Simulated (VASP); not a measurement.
The system is CaF2.

```
Ca F
1.0
     3.67303    0.00000    0.00000
     0.00000    3.67303    0.00000
     0.00000    0.00000    2.96118
Ca F
1 2
Direct
  0.00000 0.00000 0.50000
  0.50000 0.00000 0.00000
  0.00000 0.50000 0.00000
```

Base run:

| Item | Value |
| --- | --- |
| Program | VASP 6.6.1 |
| Functional | LDA |
| Potentials or basis | VASP PAW LDA potentials, release 64 (Ca_sv, F) |
| Cutoff | 600 eV |
| k mesh | 7 × 7 × 9 |
| Occupations | fermi-dirac, width 0.05 eV |
| Spin | no spin polarisation |

Its results: band gap on the k mesh 4.93 eV, indirect (least direct gap 5.51 eV); pressure -3.5 GPa.

Task: The run is repeated on the same cell with these changes: functional from LDA to PBEsol; potentials or basis from VASP PAW LDA potentials, release 64 (Ca_sv, F) to VASP PAW PBE potentials, release 64 (Ca_sv, F). What comes out?

Result: Band gap on the k mesh 5.08 eV, indirect (least direct gap 5.66 eV); pressure 1.1 GPa.

Caveats: the PAW data sets were made with another functional, which shifts forces and pressure a little (some runs).

A k mesh can miss the band edges.

Wall-clock times with 3 atoms in the input: LDA single point, 20 s; PBEsol single point, 22 s. They ran on one MPI rank of AMD EPYC 9R45 (Zen 5). Launch command: `mpirun -np 1 vasp_std > vasp.out`. The times give a sense of scale, and aren't a controlled comparison. The hosts were shared with other jobs, which can slow a run.
